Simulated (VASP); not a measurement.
# Sn (I4_1/amd) in VASP: further runs, part 2 of 2

VASP 6.6.1. The steps go on from the part before.

## 3. Single point, PBEsol

The input, INCAR:

```
SYSTEM = Sn
PREC = Accurate
ENCUT = 520
EDIFF = 1E-7
ISMEAR = -1
SIGMA = 0.1
LREAL = .False.
LASPH = .True.
NELM = 60
ALGO = Normal
ISIF = 2
LWAVE = .False.
LCHARG = .False.
GGA = PS
NBANDS = 21
```

The input, KPOINTS:

```
Automatic mesh
0
Gamma
  16 16 16
  0 0 0
```

The input, POSCAR:

```
Sn
1.0
   -2.4644466830      2.4644466830      1.3293939117
    2.4644466830     -2.4644466830      1.3293939117
    2.4644466830      2.4644466830     -1.3293939117
Sn
2
Direct
   -0.3750000000     -0.1250000000     -0.2500000000
    0.3750000000      0.1250000000      0.2500000000
```

Potentials or basis: VASP PAW PBE potentials, release 64 (Sn_d).

The run is started by

```bash
$ cat potpaw_PBE.64/Sn_d/POTCAR > POTCAR
$ mpirun -np 1 vasp_std > vasp.out
```

OUTCAR:

```text
SYSTEM = Sn
   PREC = Accurate
   ENCUT = 520
   EDIFF = 1E-7
   ISMEAR = -1
   LREAL = .False.
   LASPH = .True.
   NELM = 60
   ISIF = 2
   GGA = PS

 ion  position               nearest neighbor table
   1  0.625  0.875  0.750-   2 2.55   2 2.55   2 2.55   2 2.55   2 3.17   2 3.17   2 3.17   2 3.17

   2  0.375  0.125  0.250-   1 2.55   1 2.55   1 2.55   1 2.55   1 3.17   1 3.17   1 3.17   1 3.17

  LATTYP: Found a body centered tetragonal cell.
 ALAT       =     4.9288933660
 C/A-ratio  =     0.5394289602

  Lattice vectors:

 A1 = (  -2.4644466830,   2.4644466830,   1.3293939117)
 A2 = (   2.4644466830,  -2.4644466830,   1.3293939117)
 A3 = (   2.4644466830,   2.4644466830,  -1.3293939117)

Analysis of symmetry for initial positions (statically):
=====================================================================
 Subroutine PRICEL returns:
 Original cell was already a primitive cell.

 Routine SETGRP: Setting up the symmetry group for a
 body centered tetragonal supercell.

 Subroutine GETGRP returns: Found 16 space group operations
 (whereof  4 operations were pure point group operations)
 out of a pool of 16 trial point group operations.

The static configuration has the point symmetry C_2h.
 The point group associated with its full space group is D_4h.

Analysis of symmetry for dynamics (positions and initial velocities):
=====================================================================
 Subroutine PRICEL returns:
 Original cell was already a primitive cell.

 Routine SETGRP: Setting up the symmetry group for a
 body centered tetragonal supercell.

 Subroutine GETGRP returns: Found 16 space group operations
 (whereof  4 operations were pure point group operations)
 out of a pool of 16 trial point group operations.

The dynamic configuration has the point symmetry C_2h.
 The point group associated with its full space group is D_4h.

 Subroutine INISYM returns: Found 16 space group operations
 (whereof  4 operations are pure point group operations),
 and found     1 'primitive' translations

----------------------------------------------------------------------------------------

                                     Primitive cell

  volume of cell :      32.2963

  direct lattice vectors                    reciprocal lattice vectors
    -2.464446683  2.464446683  1.329393912     0.000000000  0.202885298  0.376111246
     2.464446683 -2.464446683  1.329393912     0.202885298  0.000000000  0.376111246
     2.464446683  2.464446683 -1.329393912     0.202885298  0.202885298  0.000000000

  length of vectors
     3.730185395  3.730185395  3.730185395     0.427343086  0.427343086  0.286923140

  position of ions in fractional coordinates (direct lattice)
     0.625000000  0.875000000  0.750000000
     0.375000000  0.125000000  0.250000000

  ion indices of the primitive-cell ions
   primitive index   ion index
                 1           1
                 2           2

----------------------------------------------------------------------------------------

 KPOINTS: Automatic mesh

Automatic generation of k-mesh.
 Grid dimensions read from file:
 generate k-points for:   16   16   16

 Generating k-lattice:

  Cartesian coordinates                     Fractional coordinates (reciprocal lattice)
     0.000000000  0.012680331  0.023506953     0.062500000  0.000000000  0.000000000
     0.012680331  0.000000000  0.023506953     0.000000000  0.062500000  0.000000000
     0.012680331  0.012680331  0.000000000     0.000000000  0.000000000  0.062500000

  Length of vectors
     0.026708943  0.026708943  0.017932696

  Shift w.r.t. Gamma in fractional coordinates (k-lattice)
     0.000000000  0.000000000  0.000000000

 Subroutine IBZKPT returns following result:
 ===========================================

 Found    349 irreducible k-points:

 Following reciprocal coordinates:
            Coordinates               Weight
  0.000000  0.000000  0.000000      1.000000
  0.062500  0.000000  0.000000      8.000000
  0.125000  0.000000  0.000000      8.000000
  0.187500 -0.000000  0.000000      8.000000
  0.250000  0.000000  0.000000      8.000000
  0.312500  0.000000  0.000000      8.000000
[... 16 lines left out ...]
 -0.125000  0.062500  0.000000     16.000000
 -0.062500  0.062500  0.000000      4.000000
 [... further k-points ...]
   k-points           NKPTS =    349   k-points in BZ     NKDIM =    349   number of bands    NBANDS=     21
   number of dos      NEDOS =    301   number of ions     NIONS =      2
   total plane-waves  NPLWV =  21952
   dimension x,y,z NGX =    28 NGY =   28 NGZ =   28
   dimension x,y,z NGXF=    56 NGYF=   56 NGZF=   56
   ions per type =               2
   NGX,Y,Z   is equivalent  to a cutoff of  12.48, 12.48, 12.48 a.u.
   NGXF,Y,Z  is equivalent  to a cutoff of  24.96, 24.96, 24.96 a.u.
 SYSTEM =  Sn
   PREC   = accura    normal or accurate (medium, high low for compatibility)
   ISTART =      0    job   : 0-new  1-cont  2-samecut
   ICHARG =      2    charge: 1-file 2-atom 10-const
   ISPIN  =      1    spin polarized calculation?
   LNONCOLLINEAR =      F non collinear calculations
   LSORBIT =      F    spin-orbit coupling
   LASPH  =      T    aspherical Exc in radial PAW
   ENCUT  =  520.0 eV  38.22 Ry    6.18 a.u.   6.94  6.94  6.94*2*pi/ulx,y,z
   NELM   =     60;   NELMIN=  2; NELMDL= -5     # of ELM steps
   EDIFF  = 0.1E-06   stopping-criterion for ELM
   LREAL  =      F    real-space projection
   EDIFFG = 0.1E-05   stopping-criterion for IOM
   NSW    =      0    number of steps for IOM
   IBRION =     -1    ionic relax: 0-MD 1-quasi-New 2-CG
   NFREE  =      0    steps in history (QN), initial steepest desc. (CG)
   ISIF   =      2    stress and relaxation
   ISYM   =      2    0-nonsym 1-usesym 2-fastsym
   POTIM  = 0.5000    time-step for ionic-motion
   TEBEG  =    0.0;   TEEND  =   0.0 temperature during run
   PSTRESS=    0.0 pullay stress
   NELECT =      28.0000    total number of electrons
   NUPDOWN=      -1.0000    fix difference up-down
   EMIN   =  10.00;   EMAX   =-10.00  energy-range for DOS
   EFERMI =   0.00;   METHOD = LEGACY
   ISMEAR =    -1;   SIGMA  =   0.10  broadening in eV -4-tet -1-fermi 0-gaus
   EFERMI_NEDOS =   21; number of points for ismear=-14 and -15
   IALGO  =     38    algorithm
   IMIX   =      4    mixing-type and parameters
     AMIX     =   0.40;   BMIX     =  1.00
     AMIX_MAG =   1.60;   BMIX_MAG =  1.00
  volume/ion in A,a.u.               =      16.15       108.97
  Fermi-wavevector in a.u.,A,eV,Ry     =   1.561026  2.949910 33.154685  2.436801
  Thomas-Fermi vector in A             =   2.664151
   LORBIT       =      0    0 simple, 1 ext, 2 COOP (PROOUT), +10 PAW based schemes
   GGA     = PS    functional components
   LHFCALC =     F    Hartree Fock is set to
   AEXX    =    0.0000 exact exchange contribution
   IVDW    =     0    specifies the selected vdW correction
   LEPSILON=     F    determine dielectric tensor
   LRPA    =     F    only Hartree local field effects (RPA)
 non-spin polarized calculation
  energy-cutoff  :      520.00
  volume of cell :       32.30
 maximum number of plane-waves:       888
   NGX = 13   NGY = 13   NGZ = 13

 number of electron      28.0000000 magnetization

 Free energy of the ion-electron system (eV)
  ---------------------------------------------------
  ext. energy  EPLUGINS =         0.00000000
  ---------------------------------------------------
  free energy    TOTEN  =        -4.51148455 eV

  energy without entropy =       -4.49180626  energy(sigma->0) =       -4.50164540

 E-fermi :  16.4006     XC(G=0): -13.1521

 val. band max:       16.3843507767   @ k =  -0.3750   0.1250   0.0000
 cond. band min:      16.4034470219   @ k =   0.3750   0.3750   0.0625
 fundamental gap:      0.0190962452
 Fermi energy:        16.4005924183

 k-point     1 :       0.0000    0.0000    0.0000
  band No.  band energies     occupation
      1      -7.1180      2.00000
      2      -6.7901      2.00000
      3      -6.7805      2.00000
      4      -6.6741      2.00000
      5      -5.8977      2.00000
      6      -5.8977      2.00000
[... 13 lines left out ...]
     20      29.1506      0.00000
     21      29.3917      0.00000
[... 529 lines left out ...]
 k-point    24 :      -0.0625    0.0625    0.0000
  band No.  band energies     occupation
      1      -7.1060      2.00000
      2      -6.7835      2.00000
      3      -6.7768      2.00000
      4      -6.6801      2.00000
      5      -5.9037      2.00000
      6      -5.8918      2.00000
[... 13 lines left out ...]
     20      29.3986      0.00000
     21      29.5366      0.00000

 [... further k-points ...]

------------------------ aborting loop because EDIFF is reached ----------------------------------------

  FORCE on cell =-STRESS in cart. coord.  units (eV):
  Direction    XX          YY          ZZ          XY          YZ          ZX
  --------------------------------------------------------------------------------------
  -------------------------------------------------------------------------------------
  Total       19.7831546     19.7831546     19.7952237      0.0000000      0.0000000      0.0000000
  in kB      981.4170460    981.4170460    982.0157762      0.0000000      0.0000000      0.0000000
  external PRESSURE =     981.6166228 kB  Pullay stress =       0.0000000 kB

 VOLUME and BASIS-vectors are now :
 -----------------------------------------------------------------------------
  energy-cutoff  :      520.00
  volume of cell :       32.30
      direct lattice vectors                 reciprocal lattice vectors
    -2.464446683  2.464446683  1.329393912     0.000000000  0.202885298  0.376111246
     2.464446683 -2.464446683  1.329393912     0.202885298  0.000000000  0.376111246
     2.464446683  2.464446683 -1.329393912     0.202885298  0.202885298  0.000000000

 POSITION                                       TOTAL-FORCE (eV/Angst)
 -----------------------------------------------------------------------------------
      2.46445      1.23222      0.99705        -0.000000     -0.000000      0.000000
      0.00000      1.23222      0.33235         0.000000      0.000000     -0.000000
 -----------------------------------------------------------------------------------
    total drift:                                0.000000      0.000000     -0.000000

  FREE ENERGIE OF THE ION-ELECTRON SYSTEM (eV)
  ---------------------------------------------------
  free  energy   TOTEN  =        -4.5114845466 eV

  energy  without entropy=       -4.4918062611  energy(sigma->0) =       -4.50164540
```

stdout:

```text
POSCAR found type information on POSCAR Sn
 POSCAR found :  1 types and       2 ions
 scaLAPACK will be used
 -----------------------------------------------------------------------------
|                                                                             |
|                                                                             |
|     You enforced a specific xc type in the INCAR file but a different       |
|     I HOPE YOU KNOW WHAT YOU ARE DOING!                                     |
|                                                                             |
 -----------------------------------------------------------------------------

 LDA part: xc-table for (Slater+PW92), standard interpolation
 POSCAR, INCAR and KPOINTS ok, starting setup
 FFT: planning ... GRIDC
 FFT: planning ... GRID_SOFT
 FFT: planning ... GRID
 WAVECAR not read
 entering main loop
```

It took 4.9 min on 1 thread of Oxide Virtual Turin-like, shared host; peak memory 0.27 GiB.

What came out:

| Quantity | Value |
| --- | --- |
| Free energy | -4.5115 eV |
| Pressure | 98.2 GPa |
| Band gap on the k mesh | zero (bands 14 and 15 overlap by 7.63 eV) |

Caveat: the cell stands under pressure; the PAW data sets were made with another functional, which shifts forces and pressure a little; spin-orbit coupling is left out, which moves the levels of the heavy elements.
